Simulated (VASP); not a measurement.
# Dy3Be2Se (P4/mmm) in VASP: notebook

Dy3Be2Se is run at these levels: PBE; tasks: single point, relaxation of cell and atoms.

All numbers are computed with VASP 6.6.1; they aren't measurements. Logs are shortened: lines on timing, memory, paths and dates and some standing lists are left out, and cuts for length are marked.

## (1) The cell of the first run

It takes space group P4/mmm (No. 123, tetragonal). Conventional cell: a = 3.354 Å, b = 3.354 Å, c = 10.026 Å, α = 90.00°, β = 90.00°, γ = 90.00°. Within 3.7 Å of Dy (site symmetry 4mm) lie 4 Be at 2.81 Å and 4 Se at 3.00 Å and 6 Dy at 3.17 to 3.68 Å. Dy (site symmetry 4/mmm) has 8 Be at 2.90 Å and 6 Dy at 3.17 to 3.35 Å within 3.8 Å. Be (site symmetry 4mm) has 8 Dy at 2.81 to 2.90 Å and 5 Be at 3.32 to 3.35 Å and 1 Se at 3.35 Å within 3.7 Å. Within 4.0 Å of Se (site symmetry 4/mmm) lie 8 Dy at 3.00 Å and 2 Be at 3.35 Å and 4 Se at 3.35 Å.

The cell was built from a structure type or drawn by symmetry, and may not be a known phase.

## (2) Single point, PBE

INCAR reads:

```
ALGO = Normal ; EDIFF = 1E-6
ENCUT = 600 ; GGA = PE
GGA_COMPAT = F ; ISIF = 2
ISMEAR = 0 ; LASPH = T
LCHARG = F ; LMAXMIX = 6
LREAL = F ; LWAVE = F
NBANDS = 28 ; NELM = 200
PREC = Accurate ; SIGMA = 0.1
```

KPOINTS reads:

```
k-points
0
Gamma
  6 6 2
```

POSCAR reads:

```
Dy3Be2Se
1.0
    3.3535049100      0.0000000000      0.0000000000
    0.0000000000      3.3535049100      0.0000000000
    0.0000000000      0.0000000000     10.0260012400
Dy Be Se
3 2 1
Direct
    0.5000000000      0.5000000000      0.1837450000
    0.5000000000      0.5000000000      0.5000000000
    0.5000000000      0.5000000000      0.8162550000
    0.0000000000      0.0000000000      0.3342649900
    0.0000000000      0.0000000000      0.6657350100
    0.0000000000      0.0000000000      0.0000000000
```

Potentials or basis: VASP PAW PBE potentials, release 64 (Dy_3, Be, Se), 4f in core.

The run is started by

```console
$ cat potpaw_PBE.64/Dy_3/POTCAR potpaw_PBE.64/Be/POTCAR potpaw_PBE.64/Se/POTCAR > POTCAR
$ mpirun -np 1 vasp_std > vasp.out
```

OUTCAR:

```text
EDIFF = 1E-6
   ENCUT = 600
   GGA = PE
   ISIF = 2
   ISMEAR = 0
   LASPH = T
   LREAL = F
   NELM = 200
   PREC = Accurate

 ion  position               nearest neighbor table
   1  0.500  0.500  0.184-   4 2.81   4 2.81   4 2.81   4 2.81   6 3.00   6 3.00   6 3.00   6 3.00
                             2 3.17   3 3.68
   2  0.500  0.500  0.500-   4 2.90   5 2.90   4 2.90   5 2.90   4 2.90   5 2.90   4 2.90   5 2.90
                             1 3.17   3 3.17
   3  0.500  0.500  0.816-   5 2.81   5 2.81   5 2.81   5 2.81   6 3.00   6 3.00   6 3.00   6 3.00
                             2 3.17   1 3.68
   4  0.000  0.000  0.334-   1 2.81   1 2.81   1 2.81   1 2.81   2 2.90   2 2.90   2 2.90   2 2.90

   5  0.000  0.000  0.666-   3 2.81   3 2.81   3 2.81   3 2.81   2 2.90   2 2.90   2 2.90   2 2.90

   6  0.000  0.000  0.000-   1 3.00   3 3.00   1 3.00   3 3.00   1 3.00   3 3.00   1 3.00   3 3.00

  LATTYP: Found a simple tetragonal cell.
 ALAT       =     3.3535049100
 C/A-ratio  =     2.9897082333

  Lattice vectors:

 A1 = (   3.3535049100,   0.0000000000,   0.0000000000)
 A2 = (   0.0000000000,   3.3535049100,   0.0000000000)
 A3 = (   0.0000000000,   0.0000000000,  10.0260012400)

Analysis of symmetry for initial positions (statically):
=====================================================================
 Subroutine PRICEL returns:
 Original cell was already a primitive cell.

 Routine SETGRP: Setting up the symmetry group for a
 simple tetragonal supercell.

 Subroutine GETGRP returns: Found 16 space group operations
 (whereof 16 operations were pure point group operations)
 out of a pool of 16 trial point group operations.

The static configuration has the point symmetry D_4h.

Analysis of symmetry for dynamics (positions and initial velocities):
=====================================================================
 Subroutine PRICEL returns:
 Original cell was already a primitive cell.

 Routine SETGRP: Setting up the symmetry group for a
 simple tetragonal supercell.

 Subroutine GETGRP returns: Found 16 space group operations
 (whereof 16 operations were pure point group operations)
 out of a pool of 16 trial point group operations.

The dynamic configuration has the point symmetry D_4h.

 Subroutine INISYM returns: Found 16 space group operations
 (whereof 16 operations are pure point group operations),
 and found     1 'primitive' translations

----------------------------------------------------------------------------------------

                                     Primitive cell

  volume of cell :     112.7524

  direct lattice vectors                    reciprocal lattice vectors
     3.353504910  0.000000000  0.000000000     0.298195478  0.000000000  0.000000000
     0.000000000  3.353504910  0.000000000     0.000000000  0.298195478  0.000000000
     0.000000000  0.000000000 10.026001240     0.000000000  0.000000000  0.099740662

  length of vectors
     3.353504910  3.353504910 10.026001240     0.298195478  0.298195478  0.099740662

  position of ions in fractional coordinates (direct lattice)
     0.500000000  0.500000000  0.183745000
     0.500000000  0.500000000  0.500000000
     0.500000000  0.500000000  0.816255000
     0.000000000  0.000000000  0.334264990
     0.000000000  0.000000000  0.665735010
     0.000000000  0.000000000  0.000000000

  ion indices of the primitive-cell ions
   primitive index   ion index
                 1           1
                 2           2
                 3           3
                 4           4
                 5           5
                 6           6

----------------------------------------------------------------------------------------

 KPOINTS: k-points

Automatic generation of k-mesh.
 Grid dimensions read from file:
 generate k-points for:    6    6    2

 Generating k-lattice:

  Cartesian coordinates                     Fractional coordinates (reciprocal lattice)
     0.049699246  0.000000000  0.000000000     0.166666667  0.000000000  0.000000000
     0.000000000  0.049699246  0.000000000     0.000000000  0.166666667  0.000000000
     0.000000000  0.000000000  0.049870331     0.000000000  0.000000000  0.500000000

  Length of vectors
     0.049699246  0.049699246  0.049870331

  Shift w.r.t. Gamma in fractional coordinates (k-lattice)
     0.000000000  0.000000000  0.000000000

 Subroutine IBZKPT returns following result:
 ===========================================

 Found     20 irreducible k-points:

 Following reciprocal coordinates:
            Coordinates               Weight
  0.000000  0.000000  0.000000      1.000000
  0.166667  0.000000  0.000000      4.000000
  0.333333  0.000000  0.000000      4.000000
  0.500000  0.000000  0.000000      2.000000
  0.166667  0.166667  0.000000      4.000000
  0.333333  0.166667  0.000000      8.000000
[... 12 lines left out ...]
  0.500000  0.333333  0.500000      4.000000
  0.500000  0.500000  0.500000      1.000000
   k-points           NKPTS =     20   k-points in BZ     NKDIM =     20   number of bands    NBANDS=     28
   number of dos      NEDOS =    301   number of ions     NIONS =      6
   total plane-waves  NPLWV =  62720
   dimension x,y,z NGX =    28 NGY =   28 NGZ =   80
   dimension x,y,z NGXF=    56 NGYF=   56 NGZF=  160
   ions per type =               3   2   1
   NGX,Y,Z   is equivalent  to a cutoff of  13.88, 13.88, 13.27 a.u.
   NGXF,Y,Z  is equivalent  to a cutoff of  27.76, 27.76, 26.53 a.u.
 SYSTEM =  unknown system
   PREC   = accura    normal or accurate (medium, high low for compatibility)
   ISTART =      0    job   : 0-new  1-cont  2-samecut
   ICHARG =      2    charge: 1-file 2-atom 10-const
   ISPIN  =      1    spin polarized calculation?
   LNONCOLLINEAR =      F non collinear calculations
   LSORBIT =      F    spin-orbit coupling
   LASPH  =      T    aspherical Exc in radial PAW
   ENCUT  =  600.0 eV  44.10 Ry    6.64 a.u.   6.70  6.70 20.02*2*pi/ulx,y,z
   NELM   =    200;   NELMIN=  2; NELMDL= -5     # of ELM steps
   EDIFF  = 0.1E-05   stopping-criterion for ELM
   LREAL  =      F    real-space projection
   EDIFFG = 0.1E-04   stopping-criterion for IOM
   NSW    =      0    number of steps for IOM
   IBRION =     -1    ionic relax: 0-MD 1-quasi-New 2-CG
   NFREE  =      0    steps in history (QN), initial steepest desc. (CG)
   ISIF   =      2    stress and relaxation
   ISYM   =      2    0-nonsym 1-usesym 2-fastsym
   POTIM  = 0.5000    time-step for ionic-motion
   TEBEG  =    0.0;   TEEND  =   0.0 temperature during run
   PSTRESS=    0.0 pullay stress
   NELECT =      37.0000    total number of electrons
   NUPDOWN=      -1.0000    fix difference up-down
   EMIN   =  10.00;   EMAX   =-10.00  energy-range for DOS
   EFERMI =   0.00;   METHOD = LEGACY
   ISMEAR =     0;   SIGMA  =   0.10  broadening in eV -4-tet -1-fermi 0-gaus
   EFERMI_NEDOS =   21; number of points for ismear=-14 and -15
   IALGO  =     38    algorithm
   IMIX   =      4    mixing-type and parameters
     AMIX     =   0.40;   BMIX     =  1.00
     AMIX_MAG =   1.60;   BMIX_MAG =  1.00
  volume/ion in A,a.u.               =      18.79       126.82
  Fermi-wavevector in a.u.,A,eV,Ry     =   1.129190  2.133859 17.348368  1.275069
  Thomas-Fermi vector in A             =   2.265882
   LORBIT       =      0    0 simple, 1 ext, 2 COOP (PROOUT), +10 PAW based schemes
   GGA     = PE    functional components
   LHFCALC =     F    Hartree Fock is set to
   AEXX    =    0.0000 exact exchange contribution
   IVDW    =     0    specifies the selected vdW correction
   LEPSILON=     F    determine dielectric tensor
   LRPA    =     F    only Hartree local field effects (RPA)
 non-spin polarized calculation
 Gauss-broadening in eV      SIGMA  =   0.10
  energy-cutoff  :      600.00
  volume of cell :      112.75
 maximum number of plane-waves:      3800
 NGX is ok and might be reduce to    28
   NGX = 13   NGY = 13   NGZ = 41

 number of electron      37.0000000 magnetization

 Free energy of the ion-electron system (eV)
  ---------------------------------------------------
  ext. energy  EPLUGINS =         0.00000000
  ---------------------------------------------------
  free energy    TOTEN  =       -26.60162032 eV

  energy without entropy =      -26.59012386  energy(sigma->0) =      -26.59587209

 E-fermi :   5.0352     XC(G=0): -10.7236

 val. band max:        4.9727472018   @ k =   0.1667   0.0000   0.5000
 cond. band min:       5.0721384170   @ k =   0.5000   0.0000   0.0000
 fundamental gap:      0.0993912152
 Fermi energy:         5.0352019628

 k-point     1 :       0.0000    0.0000    0.0000
  band No.  band energies     occupation
      1     -18.4449      2.00000
      2     -18.4051      2.00000
      3     -17.8292      2.00000
      4     -17.8292      2.00000
      5     -17.8084      2.00000
      6     -17.8084      2.00000
[... 20 lines left out ...]
     27      10.2318      0.00000
     28      10.2816      0.00000

 k-point     2 :       0.1667    0.0000    0.0000
  band No.  band energies     occupation
      1     -18.4212      2.00000
      2     -18.3733      2.00000
      3     -18.0128      2.00000
      4     -17.9812      2.00000
      5     -17.8122      2.00000
      6     -17.7927      2.00000
[... 20 lines left out ...]
     27       9.3803      0.00000
     28       9.4090      0.00000

 k-point     3 :       0.3333    0.0000    0.0000
  band No.  band energies     occupation
      1     -18.3735      2.00000
      2     -18.3717      2.00000
      3     -18.3089      2.00000
      4     -18.2954      2.00000
      5     -17.9341      2.00000
      6     -17.7780      2.00000
[... 492 lines left out ...]
      3     -18.3778      2.00000
      4     -18.2359      2.00000
      5     -18.2156      2.00000
      6     -18.0574      2.00000
[... 20 lines left out ...]
     27       8.8563      0.00000
     28       9.6474      0.00000

 k-point    20 :       0.5000    0.5000    0.5000
  band No.  band energies     occupation
      1     -18.3858      2.00000
      2     -18.3858      2.00000
      3     -18.3627      2.00000
      4     -18.3627      2.00000
      5     -18.3516      2.00000
      6     -18.0384      2.00000
[... 20 lines left out ...]
     27       9.3777      0.00000
     28      11.1542      0.00000

------------------------ aborting loop because EDIFF is reached ----------------------------------------

  FORCE on cell =-STRESS in cart. coord.  units (eV):
  Direction    XX          YY          ZZ          XY          YZ          ZX
  --------------------------------------------------------------------------------------
  -------------------------------------------------------------------------------------
  Total        6.3263309      6.3263309      5.4701086      0.0000000      0.0000000     -0.0000000
  in kB       89.8952695     89.8952695     77.7286067      0.0000000      0.0000000     -0.0000000
  external PRESSURE =      85.8397152 kB  Pullay stress =       0.0000000 kB

 VOLUME and BASIS-vectors are now :
 -----------------------------------------------------------------------------
  energy-cutoff  :      600.00
  volume of cell :      112.75
      direct lattice vectors                 reciprocal lattice vectors
     3.353504910  0.000000000  0.000000000     0.298195478  0.000000000  0.000000000
     0.000000000  3.353504910  0.000000000     0.000000000  0.298195478  0.000000000
     0.000000000  0.000000000 10.026001240     0.000000000  0.000000000  0.099740662

 POSITION                                       TOTAL-FORCE (eV/Angst)
 -----------------------------------------------------------------------------------
      1.67675      1.67675      1.84223        -0.000000      0.000000     -1.056621
      1.67675      1.67675      5.01300        -0.000000      0.000000      0.000000
      1.67675      1.67675      8.18377        -0.000000     -0.000000      1.056621
      0.00000      0.00000      3.35134         0.000000     -0.000000      0.897612
      0.00000      0.00000      6.67466         0.000000     -0.000000     -0.897612
      0.00000      0.00000      0.00000        -0.000000      0.000000      0.000000
 -----------------------------------------------------------------------------------
    total drift:                                0.000000      0.000000     -0.000000

  FREE ENERGIE OF THE ION-ELECTRON SYSTEM (eV)
  ---------------------------------------------------
  free  energy   TOTEN  =       -26.6016203237 eV

  energy  without entropy=      -26.5901238565  energy(sigma->0) =      -26.59587209
```

Wall time 40 s (1 thread of AMD EPYC 9R45 (Zen 5), shared host); peak memory 0.25 GiB.

Results:

- Free energy: -26.6016 eV
- Pressure: 8.6 GPa
- Largest force: 1.057 eV/Å
- Band gap on the k mesh: zero (an odd number of electrons rules out a gap without spin polarisation)

Forces in eV/Å, atoms in the order of the input:
```
Dy   0.000  0.000 -1.057
Dy   0.000  0.000  0.000
Dy   0.000  0.000  1.057
Be   0.000  0.000  0.898
Be   0.000  0.000 -0.898
Se   0.000  0.000  0.000
```

Stress tensor (GPa, compression positive):
```
8.99 0.00 0.00
0.00 8.99 0.00
0.00 0.00 7.77
```

Levels at points of the mesh, in eV from the Fermi level:
| k point | band 16 | band 17 | band 18 | band 19 | band 20 | band 21 | band 22 | band 23 |
| --- | --- | --- | --- | --- | --- | --- | --- | --- |
| (0.00, 0.00, 0.00) | -2.03 | -0.87 | -0.73 | -0.25 | 0.29 | 1.32 | 1.52 | 1.52 |
| (0.50, 0.00, 0.00) | -2.16 | -1.62 | 0.04 | 0.30 | 0.81 | 1.14 | 1.32 | 1.78 |
| (0.50, 0.50, 0.00) | -2.24 | -1.62 | -0.76 | -0.76 | -0.66 | 0.36 | 2.42 | 2.42 |
| (0.00, 0.00, 0.50) | -1.07 | -1.02 | -0.75 | -0.51 | 0.46 | 0.89 | 1.72 | 1.72 |
| (0.50, 0.00, 0.50) | -1.62 | -1.17 | -0.43 | 0.51 | 0.77 | 0.83 | 0.95 | 1.31 |
| (0.50, 0.50, 0.50) | -2.00 | -2.00 | -1.14 | -1.14 | 0.05 | 0.73 | 1.08 | 2.90 |

Caveat: the cell stands under pressure; spin-orbit coupling is left out, which moves the levels of the heavy elements; the 4f electrons are frozen in the core, so they carry no moment and show no levels; the run has no spin polarisation; forces of over 1 eV/Å act on the atoms, so gaps and moduli don't describe the material at rest.

## (3) Single point, PBE

This run uses another cell than the first one, of 20.53 Å³/atom.

INCAR reads:

```
SYSTEM = Dy3Be2Se
PREC = Accurate ; ENCUT = 600
EDIFF = 1E-6 ; ISMEAR = 0
SIGMA = 0.1 ; LREAL = .FALSE.
LASPH = .TRUE. ; NELM = 200
ALGO = Normal ; ISIF = 2
LWAVE = .FALSE. ; LCHARG = .TRUE.
GGA = PE ; LELF = .TRUE.
LVHAR = .TRUE. ; NBANDS = 28
GGA_COMPAT = .FALSE. ; LMAXMIX = 6
```

KPOINTS reads:

```
Automatic mesh
0
G
  6 6 2
  0 0 0
```

POSCAR reads:

```
Dy3Be2Se
1.0
    3.4798934610      0.0000000000      0.0000000000
    0.0000000000      3.4798934610      0.0000000000
    0.0000000000      0.0000000000     10.1735020114
Dy Be Se
3 2 1
Direct
    0.5000000000      0.5000000000      0.1781420507
    0.5000000000      0.5000000000      0.5000000000
    0.5000000000      0.5000000000      0.8218579493
    0.0000000000      0.0000000000      0.3518155073
    0.0000000000      0.0000000000      0.6481844927
    0.0000000000      0.0000000000      0.0000000000
```

Potentials or basis: VASP PAW PBE potentials, release 64 (Dy_3, Be, Se), 4f in core.

The run is started by

```console
$ cat potpaw_PBE.64/Dy_3/POTCAR potpaw_PBE.64/Be/POTCAR potpaw_PBE.64/Se/POTCAR > POTCAR
$ mpirun -np 1 vasp_std > vasp.out
```

Wall time 46 s (1 thread of AMD EPYC 9R45 (Zen 5), shared host); peak memory 0.25 GiB.

It converged, with:

- Free energy: -27.0794 eV
- Pressure: 0.6 GPa
- Band gap on the k mesh: zero (an odd number of electrons rules out a gap without spin polarisation)

Forces on the atoms (eV/Å):
```
Dy   0.000  0.000  0.002
Dy   0.000  0.000  0.000
Dy   0.000  0.000 -0.002
Be   0.000  0.000  0.001
Be   0.000  0.000 -0.001
Se   0.000  0.000  0.000
```

Stress tensor (GPa, compression positive):
```
0.63 0.00 0.00
0.00 0.63 0.00
0.00 0.00 0.53
```

Levels at points of the mesh, in eV from the Fermi level:
```csv
k point,band 15,band 16,band 17,band 18,band 19,band 20,band 21,band 22,band 23,band 24
"(0.00, 0.00, 0.00)",-2.33,-2.33,-0.76,-0.71,-0.08,0.39,1.53,1.53,1.82,2.87
"(0.50, 0.00, 0.00)",-2.82,-1.99,-1.86,-0.02,0.13,0.86,0.92,1.49,1.65,1.91
"(0.50, 0.50, 0.00)",-1.88,-1.88,-1.12,-0.74,-0.64,-0.64,0.40,2.38,2.38,2.60
"(0.00, 0.00, 0.50)",-2.33,-1.20,-0.75,-0.67,-0.31,0.56,1.36,1.67,1.67,2.25
"(0.50, 0.00, 0.50)",-3.02,-1.99,-0.86,-0.49,0.19,0.57,0.90,1.22,1.27,2.42
"(0.50, 0.50, 0.50)",-1.73,-1.73,-1.61,-0.87,-0.87,-0.14,0.69,1.18,2.65,2.65
```

Caveat: spin-orbit coupling is left out, which moves the levels of the heavy elements; the 4f electrons are frozen in the core, so they carry no moment and show no levels; the run has no spin polarisation. Spin polarisation is off, so any magnetic state and its effect on volume and gap are missing.

(Continued in part 2 of 2.)
